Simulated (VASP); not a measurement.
# Nb in VASP: notebook, part 2 of 3

VASP 6.6.1. The steps go on from the part before.

**5. Single point, PBEsol (strain -0.030 along x and y, +0.030 along z)**

Contents of INCAR:

```
SYSTEM = Nb
PREC = Accurate
ENCUT = 500
EDIFF = 1E-6
ISMEAR = 0
SIGMA = 0.15
LREAL = .FALSE.
LASPH = .TRUE.
NELM = 120
ALGO = Normal
ISIF = 2
LWAVE = .FALSE.
LCHARG = .FALSE.
GGA = PS
NBANDS = 12
GGA_COMPAT = .FALSE.
```

Contents of KPOINTS:

```
regular mesh
0
G
  20 20 20
  0 0 0
```

Contents of POSCAR:

```
Nb
1.0
    0.0000000000      2.0515500000      2.1784500000
    2.0515500000      0.0000000000      2.1784500000
    2.0515500000      2.0515500000      0.0000000000
Nb
1
Direct
    0.0000000000      0.0000000000      0.0000000000
```

Potentials or basis: VASP PAW PBE potentials, release 64 (Nb_sv).

The run is started by

```sh
$ cat potpaw_PBE.64/Nb_sv/POTCAR > POTCAR
$ mpirun -np 1 vasp_std > vasp.out
```

OUTCAR:

```text
SYSTEM = Nb
   PREC = Accurate
   ENCUT = 500
   EDIFF = 1E-6
   ISMEAR = 0
   LREAL = .FALSE.
   LASPH = .TRUE.
   NELM = 120
   ISIF = 2
   GGA = PS

 ion  position               nearest neighbor table
   1  0.000  0.000  0.000-

  LATTYP: Found a body centered tetragonal cell.
 ALAT       =     2.9013298339
 C/A-ratio  =     1.5016906899

  Lattice vectors:

 A1 = (  -2.0515500000,   0.0000000000,   2.1784500000)
 A2 = (   2.0515500000,   0.0000000000,   2.1784500000)
 A3 = (   0.0000000000,   2.0515500000,  -2.1784500000)

Analysis of symmetry for initial positions (statically):
=====================================================================
 Subroutine PRICEL returns:
 Original cell was already a primitive cell.

 Routine SETGRP: Setting up the symmetry group for a
 body centered tetragonal supercell.

 Subroutine GETGRP returns: Found 16 space group operations
 (whereof 16 operations were pure point group operations)
 out of a pool of 16 trial point group operations.

The static configuration has the point symmetry D_4h.

Analysis of symmetry for dynamics (positions and initial velocities):
=====================================================================
 Subroutine PRICEL returns:
 Original cell was already a primitive cell.

 Routine SETGRP: Setting up the symmetry group for a
 body centered tetragonal supercell.

 Subroutine GETGRP returns: Found 16 space group operations
 (whereof 16 operations were pure point group operations)
 out of a pool of 16 trial point group operations.

The dynamic configuration has the point symmetry D_4h.

 Subroutine INISYM returns: Found 16 space group operations
 (whereof 16 operations are pure point group operations),
 and found     1 'primitive' translations

----------------------------------------------------------------------------------------

                                     Primitive cell

  volume of cell :      18.3376

  direct lattice vectors                    reciprocal lattice vectors
     0.000000000  2.051550000  2.178450000    -0.243718164  0.243718164  0.229520990
     2.051550000  0.000000000  2.178450000     0.243718164 -0.243718164  0.229520990
     2.051550000  2.051550000  0.000000000     0.243718164  0.243718164 -0.229520990

  length of vectors
     2.992407359  2.992407359  2.901329834     0.414097781  0.414097781  0.414097781

  position of ions in fractional coordinates (direct lattice)
     0.000000000  0.000000000  0.000000000

  ion indices of the primitive-cell ions
   primitive index   ion index
                 1           1

----------------------------------------------------------------------------------------

 KPOINTS: regular mesh

Automatic generation of k-mesh.
 Grid dimensions read from file:
 generate k-points for:   20   20   20

 Generating k-lattice:

  Cartesian coordinates                     Fractional coordinates (reciprocal lattice)
    -0.012185908  0.012185908  0.011476049     0.050000000  0.000000000  0.000000000
     0.012185908 -0.012185908  0.011476049     0.000000000  0.050000000  0.000000000
     0.012185908  0.012185908 -0.011476049     0.000000000  0.000000000  0.050000000

  Length of vectors
     0.020704889  0.020704889  0.020704889

  Shift w.r.t. Gamma in fractional coordinates (k-lattice)
     0.000000000  0.000000000  0.000000000

 Subroutine IBZKPT returns following result:
 ===========================================

 Found    641 irreducible k-points:

 Following reciprocal coordinates:
            Coordinates               Weight
  0.000000  0.000000  0.000000      1.000000
  0.050000  0.000000  0.000000      8.000000
  0.100000  0.000000  0.000000      8.000000
  0.150000 -0.000000  0.000000      8.000000
  0.200000  0.000000  0.000000      8.000000
  0.250000 -0.000000  0.000000      8.000000
[... 16 lines left out ...]
 -0.400000  0.050000  0.000000      8.000000
 -0.350000  0.050000  0.000000      8.000000
 [... further k-points ...]
   k-points           NKPTS =    641   k-points in BZ     NKDIM =    641   number of bands    NBANDS=     12
   number of dos      NEDOS =    301   number of ions     NIONS =      1
   total plane-waves  NPLWV =  13824
   dimension x,y,z NGX =    24 NGY =   24 NGZ =   24
   dimension x,y,z NGXF=    48 NGYF=   48 NGZF=   48
   ions per type =               1
   NGX,Y,Z   is equivalent  to a cutoff of  13.33, 13.33, 13.75 a.u.
   NGXF,Y,Z  is equivalent  to a cutoff of  26.67, 26.67, 27.50 a.u.
 SYSTEM =  Nb
   PREC   = accura    normal or accurate (medium, high low for compatibility)
   ISTART =      0    job   : 0-new  1-cont  2-samecut
   ICHARG =      2    charge: 1-file 2-atom 10-const
   ISPIN  =      1    spin polarized calculation?
   LNONCOLLINEAR =      F non collinear calculations
   LSORBIT =      F    spin-orbit coupling
   LASPH  =      T    aspherical Exc in radial PAW
   ENCUT  =  500.0 eV  36.75 Ry    6.06 a.u.   5.46  5.46  5.29*2*pi/ulx,y,z
   NELM   =    120;   NELMIN=  2; NELMDL= -5     # of ELM steps
   EDIFF  = 0.1E-05   stopping-criterion for ELM
   LREAL  =      F    real-space projection
   EDIFFG = 0.1E-04   stopping-criterion for IOM
   NSW    =      0    number of steps for IOM
   IBRION =     -1    ionic relax: 0-MD 1-quasi-New 2-CG
   NFREE  =      0    steps in history (QN), initial steepest desc. (CG)
   ISIF   =      2    stress and relaxation
   ISYM   =      2    0-nonsym 1-usesym 2-fastsym
   POTIM  = 0.5000    time-step for ionic-motion
   TEBEG  =    0.0;   TEEND  =   0.0 temperature during run
   PSTRESS=    0.0 pullay stress
   NELECT =      13.0000    total number of electrons
   NUPDOWN=      -1.0000    fix difference up-down
   EMIN   =  10.00;   EMAX   =-10.00  energy-range for DOS
   EFERMI =   0.00;   METHOD = LEGACY
   ISMEAR =     0;   SIGMA  =   0.15  broadening in eV -4-tet -1-fermi 0-gaus
   EFERMI_NEDOS =   21; number of points for ismear=-14 and -15
   IALGO  =     38    algorithm
   IMIX   =      4    mixing-type and parameters
     AMIX     =   0.40;   BMIX     =  1.00
     AMIX_MAG =   1.60;   BMIX_MAG =  1.00
  volume/ion in A,a.u.               =      18.34       123.75
  Fermi-wavevector in a.u.,A,eV,Ry     =   1.459739  2.758508 28.991828  2.130839
  Thomas-Fermi vector in A             =   2.576271
   LORBIT       =      0    0 simple, 1 ext, 2 COOP (PROOUT), +10 PAW based schemes
   GGA     = PS    functional components
   LHFCALC =     F    Hartree Fock is set to
   AEXX    =    0.0000 exact exchange contribution
   IVDW    =     0    specifies the selected vdW correction
   LEPSILON=     F    determine dielectric tensor
   LRPA    =     F    only Hartree local field effects (RPA)
 non-spin polarized calculation
 Gauss-broadening in eV      SIGMA  =   0.15
  energy-cutoff  :      500.00
  volume of cell :       18.34
 maximum number of plane-waves:       488
 NGX is ok and might be reduce to    24

 number of electron      13.0000001 magnetization

 Free energy of the ion-electron system (eV)
  ---------------------------------------------------
  ext. energy  EPLUGINS =         0.00000000
  ---------------------------------------------------
  free energy    TOTEN  =       -10.64678578 eV

  energy without entropy =      -10.63098733  energy(sigma->0) =      -10.63888655

 E-fermi :  11.1357     XC(G=0): -12.5374

 val. band max:       11.1339781557   @ k =  -0.4000   0.0000   0.2500
 cond. band min:      11.1367448569   @ k =   0.3000   0.2000   0.0500
 fundamental gap:      0.0027667012
 Fermi energy:        11.1357458112

 k-point     1 :       0.0000    0.0000    0.0000
  band No.  band energies     occupation
      1     -43.5036      2.00000
      2     -18.8827      2.00000
      3     -18.8548      2.00000
      4     -18.8548      2.00000
      5       4.8521      2.00000
      6      10.7845      1.99907
      7      11.5169      0.00033
      8      11.5169      0.00033
      9      13.3879      0.00000
     10      14.4107      0.00000
     11      23.0650      0.00000
     12      26.7234      0.00000
[... 331 lines left out ...]
 k-point    24 :      -0.3500    0.0500    0.0000
  band No.  band energies     occupation
      1     -43.3194      2.00000
      2     -19.9674      2.00000
      3     -19.0853      2.00000
      4     -18.9424      2.00000
      5       7.3243      2.00000
      6      10.8648      1.98936
      7      11.2840      0.16218
      8      11.6994      0.00000
      9      14.7930      0.00000
     10      15.6814      0.00000
     11      22.3160      0.00000
     12      24.9759      0.00000

 [... further k-points ...]

------------------------ aborting loop because EDIFF is reached ----------------------------------------

  FORCE on cell =-STRESS in cart. coord.  units (eV):
  Direction    XX          YY          ZZ          XY          YZ          ZX
  --------------------------------------------------------------------------------------
  -------------------------------------------------------------------------------------
  Total       -0.8250489     -0.8250489      0.6602502      0.0000000      0.0000000      0.0000000
  in kB      -72.0855922    -72.0855922     57.6869158      0.0000000      0.0000000      0.0000000
  external PRESSURE =     -28.8280895 kB  Pullay stress =       0.0000000 kB

 VOLUME and BASIS-vectors are now :
 -----------------------------------------------------------------------------
  energy-cutoff  :      500.00
  volume of cell :       18.34
      direct lattice vectors                 reciprocal lattice vectors
     0.000000000  2.051550000  2.178450000    -0.243718164  0.243718164  0.229520990
     2.051550000  0.000000000  2.178450000     0.243718164 -0.243718164  0.229520990
     2.051550000  2.051550000  0.000000000     0.243718164  0.243718164 -0.229520990

 POSITION                                       TOTAL-FORCE (eV/Angst)
 -----------------------------------------------------------------------------------
      0.00000      0.00000      0.00000         0.000000      0.000000      0.000000
 -----------------------------------------------------------------------------------
    total drift:                               -0.000000      0.000000      0.000000

  FREE ENERGIE OF THE ION-ELECTRON SYSTEM (eV)
  ---------------------------------------------------
  free  energy   TOTEN  =       -10.6467857769 eV

  energy  without entropy=      -10.6309873294  energy(sigma->0) =      -10.63888655
```

OSZICAR:

```text
N       E                     dE             d eps       ncg     rms          rms(c)
DAV:   1     0.112943489954E+03    0.11294E+03   -0.71261E+03 15480   0.104E+03
DAV:   2    -0.654857385827E+01   -0.11949E+03   -0.11538E+03 16656   0.380E+02
DAV:   3    -0.108827557553E+02   -0.43342E+01   -0.41624E+01 22316   0.633E+01
DAV:   4    -0.111574520929E+02   -0.27470E+00   -0.27281E+00 21572   0.143E+01
DAV:   5    -0.111676210496E+02   -0.10169E-01   -0.10162E-01 22700   0.228E+00    0.710E+00
DAV:   6    -0.107032645774E+02    0.46436E+00   -0.70300E-01 24572   0.102E+01    0.249E+00
DAV:   7    -0.106432540349E+02    0.60011E-01   -0.20984E-01 25376   0.550E+00    0.100E+00
DAV:   8    -0.106467286002E+02   -0.34746E-02   -0.13297E-02 18572   0.149E+00    0.454E-02
DAV:   9    -0.106467712610E+02   -0.42661E-04   -0.85654E-04 25644   0.306E-01    0.363E-02
DAV:  10    -0.106467877840E+02   -0.16523E-04   -0.16624E-05 18488   0.511E-02    0.133E-02
DAV:  11    -0.106467858612E+02    0.19228E-05   -0.61020E-06 21004   0.397E-02    0.323E-03
DAV:  12    -0.106467857769E+02    0.84315E-07   -0.45499E-07 11608   0.983E-03
   1 F= -.10646786E+02 E0= -.10638887E+02  d E =-.157984E-01
```

Wall time 57 s (1 thread of Intel Xeon 8481C, shared host); peak memory 0.25 GiB.

What came out:

```
Free energy            : -10.6468 eV
Pressure               : -2.9 GPa
Band gap on the k mesh : zero (an odd number of electrons rules out a gap without spin polarisation)
```

Levels at points of the mesh, in eV from the Fermi level:
```
           k point  band 3  band 4  band 5  band 6  band 7  band 8  band 9  band 10
(0.00, 0.00, 0.00)  -29.99  -29.99   -6.28   -0.35    0.38    0.38    2.25     3.27
(0.50, 0.00, 0.00)  -30.23  -30.11   -3.92   -0.45    0.31    1.49    4.65     5.03
(0.50, 0.50, 0.00)  -30.37  -30.37   -4.15   -3.33    3.04    4.88    5.40     5.40
(0.50, 0.00, 0.50)  -30.58  -30.43   -4.18   -3.43    4.10    4.73    5.04     5.83
```

Caveat: the cell differs from its parent crystal (strain -0.030 along x and y, +0.030 along z); the stress differs along the axes, from -7 to 6 GPa; the PAW data sets were made with another functional, which shifts forces and pressure a little.

(Part 2 of 3 ends here.)
